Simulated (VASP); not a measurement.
A run of VASP 6.6.1 is set up as follows.

INCAR

```
ALGO = Normal
EDIFF = 1E-6
ENCUT = 500
GGA = CA
GGA_COMPAT = False
ISIF = 2
ISMEAR = -1
LASPH = True
LCHARG = True
LELF = True
LREAL = False
LVHAR = True
LWAVE = False
NBANDS = 12
NELM = 120
PREC = Accurate
SIGMA = 0.05
```

Contents of KPOINTS:

```
k-points
0
Gamma
  16 16 16
```

File POSCAR:

```
Hg
1.0
   -1.6431608007      1.6431608007      1.6431608007
    1.6431608007     -1.6431608007      1.6431608007
    1.6431608007      1.6431608007     -1.6431608007
Hg
1
Direct
    0.0000000000      0.0000000000      0.0000000000
```

Potentials or basis: VASP PAW LDA potentials, release 64 (Hg).

The run is started by

```bash
$ cat potpaw_LDA.64/Hg/POTCAR > POTCAR
$ mpirun -np 1 vasp_std > vasp.out
```

Problem. What does it give for the band gap on the k mesh?

Solution. Zero (bands 6 and 7 overlap by 4.22 eV).

Problem. What does it give for the pressure?

Solution. 28.6 GPa.

Caveat: the cell stands under pressure; spin-orbit coupling is left out, which moves the levels of the heavy elements.

The LDA single point behind this took 15 s on one MPI rank of Intel Xeon 8481C. The host was shared, so the time is rough.
